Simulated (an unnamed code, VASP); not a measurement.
**Two plane-wave programs on SnO2**

```
CELL_PARAMETERS angstrom
4.78800 0.00000 0.00000
0.00000 4.86658 0.00000
0.00000 0.00000 3.24090
ATOMIC_POSITIONS crystal
Sn 0.00000 0.00000 0.00000
Sn 0.50000 0.50000 0.50000
O 0.70815 0.67896 0.00000
O 0.20814 0.82104 0.50000
O 0.79185 0.17896 0.50000
O 0.29185 0.32104 0.00000
```

Alike in both runs: functional LDA; k mesh 5 × 5 × 6; occupations fermi-dirac, width 0.05 eV; non-collinear spin, spin-orbit coupling.

|  | VASP | unnamed code |
| --- | --- | --- |
| version | VASP 6.6.1 | unnamed code |
| potentials or method | VASP PAW LDA potentials, release 64 (Sn_d, O) | unnamed-code PAW |
| plane-wave cutoff (eV) | 520 | 420 |
| valence electrons in the cell | 52 | 52 |
| task | single point | band structure |

VASP gave:

* pressure (GPa): -10.4
* traceless stress, the component that is largest in VASP (GPa): -1.03
* rms of the force components (eV/Å): 0.072

Question: Estimate the unnamed code's values.

Answer: Pressure (GPa): -11.3; traceless stress, the component that is largest in VASP (GPa): -1.30; rms of the force components (eV/Å): 0.081.

LDA's correlation is that of Perdew and Zunger in VASP and of Perdew and Wang (1992) in the unnamed code. Atom by atom the forces differ by 0.011 eV/Å (rms over components).

Noted on the unnamed code's run: Pulay correction over one GPa.

How long it took:

- unnamed code: 124 s of wall time on 2 threads of an Intel Xeon at 2.1 GHz (Emerald Rapids), started by `dft run input.yaml --threads 2 --pin off --max-ram 5632MiB --backend cpu --events-out ev --progress --plain --runs-dir out`.

Each run was timed once on a shared host, so it is rough. A time includes anything else that the run computed. The unnamed code was a development build.
